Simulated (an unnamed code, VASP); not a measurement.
**One calculation of TePb, two programs**

```xyz
8
Lattice="4.6437 0.0000 0.0000 0.0000 4.6437 0.0000 0.0000 0.0000 25.8507" Properties=species:S:1:pos:R:3 pbc="T T T"
Pb    0.0000    0.0000    8.0000
Pb    2.3218    2.3218   11.2836
Pb    0.0000    0.0000   14.5671
Pb    2.3218    2.3218   17.8507
Te    2.3218    2.3218    8.0000
Te    0.0000    0.0000   11.2836
Te    2.3218    2.3218   14.5671
Te    0.0000    0.0000   17.8507
```

Alike in both runs: task relaxation of the atoms; functional PBE; k mesh 6 × 6 × 1; occupations fermi-dirac, width 0.02 eV; no spin polarisation.

|  | VASP | unnamed code |
| --- | --- | --- |
| version | VASP 6.6.1 | unnamed code |
| potentials or method | VASP PAW PBE potentials, release 64 (Pb_d, Te) | PAW with the unnamed code's default frozen-core files, scalar-relativistic |
| plane-wave cutoff (eV) | 520 | 420 |
| valence electrons in the cell | 80 | 120 |

|  | VASP | unnamed code | unnamed code less VASP |
| --- | --- | --- | --- |
| gap on the k mesh at the Fermi level, each at its own relaxed structure (eV) | 1.33 | 1.34 | +0.007 |

VASP's potentials hold 80 valence electrons a cell and the unnamed code's 120, so a difference there can come from the potentials and not from the codes. The unnamed code's warnings: stress scf threshold loose.

Spin-orbit coupling is off throughout.

Time and hardware:

- unnamed code: 62 s of wall time on 3 threads of an Intel Xeon Platinum 8375C (Ice Lake), started by `dft run input.yaml --threads 3 --pin off --max-ram 8192MiB --backend cpu --events-out ev --progress --plain --runs-dir out`.

Each time is that of a single run on a shared host, so it is rough. The unnamed code's time covers its whole relaxation, of 6 steps. The unnamed code was a development build. These times show the scale of the cost.
